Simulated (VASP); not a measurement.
# Os4C (Fd-3m) in VASP: single point with PBE

Aim: the single point of Os4C with PBE.

Everything below comes from runs of VASP 6.6.1. Logs are shortened: lines on timing, memory, paths and dates and some standing lists are left out, and cuts for length are marked.

### 1 The cell of the first run

Symmetry: Fd-3m, No. 227, cubic system. The conventional cell has a = 8.169 Å, b = 8.169 Å, c = 8.169 Å, α = 90.00°, β = 90.00°, γ = 90.00°. Within 2.6 Å of Os (site symmetry 3m) lie 1 C at 1.95 Å and 3 Os at 2.59 Å. Within 2.6 Å of C (site symmetry -43m) lie 4 Os at 1.95 Å.

The cell was generated, and may not be a known phase.

### 2 Single point, PBE

Contents of INCAR:

```
PREC = Accurate ; ENCUT = 700
EDIFF = 1E-6 ; ISMEAR = 0
SIGMA = 0.1 ; LREAL = False
LASPH = True ; NELM = 120
ALGO = Normal ; ISIF = 2
LWAVE = False ; LCHARG = False
GGA = PE ; NBANDS = 79
GGA_COMPAT = False
```

Contents of KPOINTS:

```
Automatic mesh
0
Gamma
  8 8 8
```

Contents of POSCAR:

```
Os4C
1.0
    0.0000000000      4.0844387055      4.0844387055
    4.0844387055      0.0000000000      4.0844387055
    4.0844387055      4.0844387055      0.0000000000
Os C
8 2
Direct
    0.8879194072      0.8879194072      0.8879194072
    0.8879194072      0.8879194072      0.3362417784
    0.8879194072      0.3362417784      0.8879194072
    0.3620805928      0.3620805928      0.9137582216
    0.3620805928      0.3620805928      0.3620805928
    0.3362417784      0.8879194072      0.8879194072
    0.3620805928      0.9137582216      0.3620805928
    0.9137582216      0.3620805928      0.3620805928
    0.5000000000      0.5000000000      0.5000000000
    0.7500000000      0.7500000000      0.7500000000
```

Potentials or basis: VASP PAW PBE potentials, release 64 (Os_sv_GW, C).

Run with:

```
cat potpaw_PBE.64/Os_sv_GW/POTCAR potpaw_PBE.64/C/POTCAR > POTCAR
mpirun -np 1 vasp_std > vasp.out
```

OUTCAR:

```text
PREC = Accurate
   ENCUT = 700
   EDIFF = 1E-6
   ISMEAR = 0
   LREAL = False
   LASPH = True
   NELM = 120
   ISIF = 2
   GGA = PE

 ion  position               nearest neighbor table
   1  0.888  0.888  0.888-  10 1.95   3 2.59   6 2.59   2 2.59   7 2.90   8 2.90   4 2.90   8 2.90
                             4 2.90   7 2.90   2 3.19   6 3.19   3 3.19
   2  0.888  0.888  0.336-  10 1.95   3 2.59   6 2.59   1 2.59   8 2.90   7 2.90   5 2.90   5 2.90
                             8 2.90   7 2.90   6 3.19   1 3.19   3 3.19
   3  0.888  0.336  0.888-  10 1.95   2 2.59   6 2.59   1 2.59   8 2.90   4 2.90   5 2.90   5 2.90
                             4 2.90   8 2.90   6 3.19   1 3.19   2 3.19
   4  0.362  0.362  0.914-   9 1.95   7 2.59   8 2.59   5 2.59   6 2.90   3 2.90   1 2.90   1 2.90
                             3 2.90   6 2.90   8 3.19   7 3.19   5 3.19
   5  0.362  0.362  0.362-   9 1.95   7 2.59   8 2.59   4 2.59   3 2.90   6 2.90   2 2.90   3 2.90
                             2 2.90   6 2.90   4 3.19   7 3.19   8 3.19
   6  0.336  0.888  0.888-  10 1.95   2 2.59   3 2.59   1 2.59   7 2.90   4 2.90   5 2.90   5 2.90
                             4 2.90   7 2.90   2 3.19   3 3.19   1 3.19
   7  0.362  0.914  0.362-   9 1.95   5 2.59   8 2.59   4 2.59   2 2.90   6 2.90   1 2.90   1 2.90
                             2 2.90   6 2.90   8 3.19   4 3.19   5 3.19
   8  0.914  0.362  0.362-   9 1.95   5 2.59   7 2.59   4 2.59   2 2.90   3 2.90   1 2.90   1 2.90
                             2 2.90   3 2.90   7 3.19   4 3.19   5 3.19
   9  0.500  0.500  0.500-   4 1.95   7 1.95   8 1.95   5 1.95
  10  0.750  0.750  0.750-   2 1.95   3 1.95   6 1.95   1 1.95

  LATTYP: Found a face centered cubic cell.
 ALAT       =     8.1688774110

  Lattice vectors:

 A1 = (   0.0000000000,   4.0844387055,   4.0844387055)
 A2 = (   4.0844387055,   0.0000000000,   4.0844387055)
 A3 = (   4.0844387055,   4.0844387055,   0.0000000000)

Analysis of symmetry for initial positions (statically):
=====================================================================
 Subroutine PRICEL returns:
 Original cell was already a primitive cell.

 Routine SETGRP: Setting up the symmetry group for a
 face centered cubic supercell.

 Subroutine GETGRP returns: Found 48 space group operations
 (whereof 24 operations were pure point group operations)
 out of a pool of 48 trial point group operations.

The static configuration has the point symmetry T_d .
 The point group associated with its full space group is O_h .

Analysis of symmetry for dynamics (positions and initial velocities):
=====================================================================
 Subroutine PRICEL returns:
 Original cell was already a primitive cell.

 Routine SETGRP: Setting up the symmetry group for a
 face centered cubic supercell.

 Subroutine GETGRP returns: Found 48 space group operations
 (whereof 24 operations were pure point group operations)
 out of a pool of 48 trial point group operations.

The dynamic configuration has the point symmetry T_d .
 The point group associated with its full space group is O_h .

 Subroutine INISYM returns: Found 48 space group operations
 (whereof 24 operations are pure point group operations),
 and found     1 'primitive' translations

----------------------------------------------------------------------------------------

                                     Primitive cell

  volume of cell :     136.2784

  direct lattice vectors                    reciprocal lattice vectors
     0.000000000  4.084438706  4.084438706    -0.122415841  0.122415841  0.122415841
     4.084438706  0.000000000  4.084438706     0.122415841 -0.122415841  0.122415841
     4.084438706  4.084438706  0.000000000     0.122415841  0.122415841 -0.122415841

  length of vectors
     5.776268612  5.776268612  5.776268612     0.212030457  0.212030457  0.212030457

  position of ions in fractional coordinates (direct lattice)
     0.887919407  0.887919407  0.887919407
     0.887919407  0.887919407  0.336241778
     0.887919407  0.336241778  0.887919407
     0.362080593  0.362080593  0.913758222
     0.362080593  0.362080593  0.362080593
     0.336241778  0.887919407  0.887919407
     0.362080593  0.913758222  0.362080593
     0.913758222  0.362080593  0.362080593
     0.500000000  0.500000000  0.500000000
     0.750000000  0.750000000  0.750000000

  ion indices of the primitive-cell ions
   primitive index   ion index
                 1           1
                 2           2
                 3           3
                 4           4
                 5           5
                 6           6
                 7           7
                 8           8
                 9           9
                10          10

----------------------------------------------------------------------------------------

 KPOINTS: Automatic mesh

Automatic generation of k-mesh.
 Grid dimensions read from file:
 generate k-points for:    8    8    8

 Generating k-lattice:

  Cartesian coordinates                     Fractional coordinates (reciprocal lattice)
    -0.015301980  0.015301980  0.015301980     0.125000000  0.000000000  0.000000000
     0.015301980 -0.015301980  0.015301980     0.000000000  0.125000000  0.000000000
     0.015301980  0.015301980 -0.015301980     0.000000000  0.000000000  0.125000000

  Length of vectors
     0.026503807  0.026503807  0.026503807

  Shift w.r.t. Gamma in fractional coordinates (k-lattice)
     0.000000000  0.000000000  0.000000000

 Subroutine IBZKPT returns following result:
 ===========================================

 Found     29 irreducible k-points:

 Following reciprocal coordinates:
            Coordinates               Weight
  0.000000  0.000000  0.000000      1.000000
  0.125000  0.000000  0.000000      8.000000
  0.250000  0.000000  0.000000      8.000000
  0.375000  0.000000  0.000000      8.000000
  0.500000  0.000000  0.000000      4.000000
  0.125000  0.125000  0.000000      6.000000
[... 16 lines left out ...]
  0.500000  0.250000  0.125000     48.000000
 -0.375000  0.250000  0.125000     24.000000
 [... further k-points ...]
   k-points           NKPTS =     29   k-points in BZ     NKDIM =     29   number of bands    NBANDS=     79
   number of dos      NEDOS =    301   number of ions     NIONS =     10
   total plane-waves  NPLWV = 125000
   dimension x,y,z NGX =    50 NGY =   50 NGZ =   50
   dimension x,y,z NGXF=   100 NGYF=  100 NGZF=  100
   ions per type =               8   2
   NGX,Y,Z   is equivalent  to a cutoff of  14.39, 14.39, 14.39 a.u.
   NGXF,Y,Z  is equivalent  to a cutoff of  28.78, 28.78, 28.78 a.u.
 SYSTEM =  unknown system
   PREC   = accura    normal or accurate (medium, high low for compatibility)
   ISTART =      0    job   : 0-new  1-cont  2-samecut
   ICHARG =      2    charge: 1-file 2-atom 10-const
   ISPIN  =      1    spin polarized calculation?
   LNONCOLLINEAR =      F non collinear calculations
   LSORBIT =      F    spin-orbit coupling
   LASPH  =      T    aspherical Exc in radial PAW
   ENCUT  =  700.0 eV  51.45 Ry    7.17 a.u.  12.46 12.46 12.46*2*pi/ulx,y,z
   NELM   =    120;   NELMIN=  2; NELMDL= -5     # of ELM steps
   EDIFF  = 0.1E-05   stopping-criterion for ELM
   LREAL  =      F    real-space projection
   EDIFFG = 0.1E-04   stopping-criterion for IOM
   NSW    =      0    number of steps for IOM
   IBRION =     -1    ionic relax: 0-MD 1-quasi-New 2-CG
   NFREE  =      0    steps in history (QN), initial steepest desc. (CG)
   ISIF   =      2    stress and relaxation
   ISYM   =      2    0-nonsym 1-usesym 2-fastsym
   POTIM  = 0.5000    time-step for ionic-motion
   TEBEG  =    0.0;   TEEND  =   0.0 temperature during run
   PSTRESS=    0.0 pullay stress
   NELECT =     136.0000    total number of electrons
   NUPDOWN=      -1.0000    fix difference up-down
   EMIN   =  10.00;   EMAX   =-10.00  energy-range for DOS
   EFERMI =   0.00;   METHOD = LEGACY
   ISMEAR =     0;   SIGMA  =   0.10  broadening in eV -4-tet -1-fermi 0-gaus
   EFERMI_NEDOS =   21; number of points for ismear=-14 and -15
   IALGO  =     38    algorithm
   IMIX   =      4    mixing-type and parameters
     AMIX     =   0.40;   BMIX     =  1.00
     AMIX_MAG =   1.60;   BMIX_MAG =  1.00
  volume/ion in A,a.u.               =      13.63        91.97
  Fermi-wavevector in a.u.,A,eV,Ry     =   1.635983  3.091559 36.415176  2.676440
  Thomas-Fermi vector in A             =   2.727365
   LORBIT       =      0    0 simple, 1 ext, 2 COOP (PROOUT), +10 PAW based schemes
   GGA     = PE    functional components
   LHFCALC =     F    Hartree Fock is set to
   AEXX    =    0.0000 exact exchange contribution
   IVDW    =     0    specifies the selected vdW correction
   LEPSILON=     F    determine dielectric tensor
   LRPA    =     F    only Hartree local field effects (RPA)
 non-spin polarized calculation
 Gauss-broadening in eV      SIGMA  =   0.10
  energy-cutoff  :      700.00
  volume of cell :      136.28
 maximum number of plane-waves:      5769
 NGX is ok and might be reduce to    50

 number of electron     136.0000000 magnetization

 Free energy of the ion-electron system (eV)
  ---------------------------------------------------
  ext. energy  EPLUGINS =         0.00000000
  ---------------------------------------------------
  free energy    TOTEN  =      -110.56723057 eV

  energy without entropy =     -110.52903868  energy(sigma->0) =     -110.54813462

 E-fermi :  11.4990     XC(G=0): -13.7922

 val. band max:       11.4978846823   @ k =   0.3750   0.3750   0.0000
 cond. band min:      11.5051608617   @ k =  -0.3750   0.2500   0.1250
 fundamental gap:      0.0072761794
 Fermi energy:        11.4989639963

 k-point     1 :       0.0000    0.0000    0.0000
  band No.  band energies     occupation
      1     -74.8924      2.00000
      2     -74.8542      2.00000
      3     -74.8172      2.00000
      4     -74.8172      2.00000
      5     -74.8172      2.00000
      6     -74.8047      2.00000
[... 71 lines left out ...]
     78      13.9182      0.00000
     79      14.1659      0.00000

 k-point     2 :       0.1250    0.0000    0.0000
  band No.  band energies     occupation
      1     -74.8911      2.00000
      2     -74.8550      2.00000
      3     -74.8180      2.00000
      4     -74.8167      2.00000
      5     -74.8167      2.00000
      6     -74.8051      2.00000
[... 71 lines left out ...]
     78      13.8181      0.00000
     79      14.5111      0.00000
[... 1720 lines left out ...]
     78      14.1364      0.00000
     79      14.8176      0.00000

 k-point    24 :      -0.3750    0.2500    0.1250
  band No.  band energies     occupation
      1     -74.8775      2.00000
      2     -74.8644      2.00000
      3     -74.8216      2.00000
      4     -74.8148      2.00000
      5     -74.8122      2.00000
      6     -74.8091      2.00000
[... 71 lines left out ...]
     78      14.1568      0.00000
     79      14.9734      0.00000

 [... further k-points ...]

------------------------ aborting loop because EDIFF is reached ----------------------------------------

  FORCE on cell =-STRESS in cart. coord.  units (eV):
  Direction    XX          YY          ZZ          XY          YZ          ZX
  --------------------------------------------------------------------------------------
  -------------------------------------------------------------------------------------
  Total        0.0647395      0.0647395      0.0647395     -0.0000000     -0.0000000     -0.0000000
  in kB        0.7611199      0.7611199      0.7611199     -0.0000000     -0.0000000     -0.0000000
  external PRESSURE =       0.7611199 kB  Pullay stress =       0.0000000 kB

 VOLUME and BASIS-vectors are now :
 -----------------------------------------------------------------------------
  energy-cutoff  :      700.00
  volume of cell :      136.28
      direct lattice vectors                 reciprocal lattice vectors
     0.000000000  4.084438706  4.084438706    -0.122415841  0.122415841  0.122415841
     4.084438706  0.000000000  4.084438706     0.122415841 -0.122415841  0.122415841
     4.084438706  4.084438706  0.000000000     0.122415841  0.122415841 -0.122415841

 POSITION                                       TOTAL-FORCE (eV/Angst)
 -----------------------------------------------------------------------------------
      7.25330      7.25330      7.25330         0.000589      0.000589      0.000589
      5.00001      5.00001      7.25330        -0.000589     -0.000589      0.000589
      5.00001      7.25330      5.00001        -0.000589      0.000589     -0.000589
      5.21109      5.21109      2.95779         0.000589      0.000589     -0.000589
      2.95779      2.95779      2.95779        -0.000589     -0.000589     -0.000589
      7.25330      5.00001      5.00001         0.000589     -0.000589     -0.000589
      5.21109      2.95779      5.21109         0.000589     -0.000589      0.000589
      2.95779      5.21109      5.21109        -0.000589      0.000589      0.000589
      4.08444      4.08444      4.08444        -0.000000     -0.000000     -0.000000
      6.12666      6.12666      6.12666        -0.000000     -0.000000     -0.000000
 -----------------------------------------------------------------------------------
    total drift:                                0.000000      0.000000      0.000000

  FREE ENERGIE OF THE ION-ELECTRON SYSTEM (eV)
  ---------------------------------------------------
  free  energy   TOTEN  =      -110.5672305674 eV

  energy  without entropy=     -110.5290386815  energy(sigma->0) =     -110.54813462
```

Wall time 12 min (1 thread of Intel Xeon Platinum 8259CL at 2.50GHz (Skylake/Cascade Lake), shared host); peak memory 0.56 GiB.

Results:

* Free energy: -110.5672 eV
* Pressure: 0.1 GPa
* Band gap on the k mesh: zero (bands 68 and 69 overlap by 1.61 eV)

Caveat: spin-orbit coupling is left out, which moves the levels of the heavy elements.
